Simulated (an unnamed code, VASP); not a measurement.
# ZrTeSe: VASP beside the unnamed code

Contents of INCAR:

```
SYSTEM = ZrTeSe
PREC = Accurate
ENCUT = 520
EDIFF = 1E-6
ISMEAR = -1
SIGMA = 0.02
LREAL = .FALSE.
LASPH = .TRUE.
NELM = 100
ALGO = Normal
ISIF = 2
LWAVE = .FALSE.
LCHARG = .FALSE.
LDIPOL = .TRUE.
IDIPOL = 3
DIPOL = 0.5 0.5 0.290
GGA = PE
NBANDS = 19
```

File KPOINTS:

```
Automatic mesh
0
G
  12 12 1
  0 0 0
```

The input POSCAR:

```
ZrTeSe
1.0
    3.9220400166      0.0000000000      0.0000000000
   -1.9610200083      3.3965862890      0.0000000000
    0.0000000000      0.0000000000     31.0863133048
Zr Se Te
1 1 1
Direct
    0.0000000000      0.0000000000      0.2937718916
    0.3333333333      0.6666666667      0.3404669857
    0.6666666667      0.3333333333      0.2343105622
```

Input for the unnamed code:

```yaml
crystal:
  lattice:
    - [3.9220400166, 0.0, 0.0]
    - [-1.9610200083, 3.396586289, 0.0]
    - [0.0, 0.0, 31.0863133048]
  atoms:
    - { symbol: Zr, position: [0.0, 0.0, 0.2937718916] }
    - { symbol: Se, position: [0.3333333333, 0.6666666667, 0.3404669857] }
    - { symbol: Te, position: [0.6666666667, 0.3333333333, 0.2343105622] }
  periodic: [true, true, false]
kpoints:
  mp_grid: { grid: [12, 12, 1] }
  band_path:
    path:
      - [0.0, 0.0, 0.0]
      - [0.5, 0.0, 0.0]
      - [0.3333333333, 0.3333333333, 0.0]
      - [0.0, 0.5, 0.0]
    npoints: 1
hamiltonian:
  xc: pbe
scf:
  occupations: { method: fermi_dirac, width: 0.02 }
  n_extra_bands: 4
output:
  forces: true
  stress: true
  eigenvalues: true
  write_density: true
  write_potential: true
  elf: true
  volumetric_format: npy
```

Alike in both runs: task single point; functional PBE; k mesh 12 × 12 × 1; occupations fermi-dirac, width 0.02 eV; no spin polarisation.

|  | VASP | unnamed code |
| --- | --- | --- |
| version | VASP 6.6.1 | unnamed code |
| potentials or method | VASP PAW PBE potentials, release 64 (Zr_sv, Se, Te) | plane waves, PAW |
| plane-wave cutoff (eV) | 520 | 420 |
| valence electrons in the cell | 24 | 44 |

VASP gave:

| Item | Value |
| --- | --- |
| rms of the force components (eV/Å) | 0.089 |

Q: What did the unnamed code give for the same quantities?

A: rms of the force components (eV/Å): 0.082.

Atom by atom the forces differ by 0.007 eV/Å (rms over components). With one functional, cell and mesh, what is left measures potentials, basis and numerics. VASP's potentials hold 24 valence electrons a cell and the unnamed code's 44, so a difference there can come from the potentials and not from the codes. The unnamed code's warnings: xc potential rough in thin density.

Spin-orbit coupling is off throughout.

Run times:

|  | VASP | unnamed code |
| --- | --- | --- |
| wall time | not given | 19 s |
| run on | 1 core | 4 threads |
| processor | AMD EPYC 7571 | Intel Xeon at 2.5 GHz (Skylake/Cascade Lake) |
| launch command | `mpirun -np 1 vasp_std > vasp.out` | `dft run input.yaml --threads 4 --pin off --max-ram 5529MiB --backend cpu --events-out ev --progress --plain --runs-dir out` |

Each run was timed once on a host shared with other jobs, which can slow it. A time includes anything else that the run computed. The unnamed code was a development build. These times show the scale of the cost.
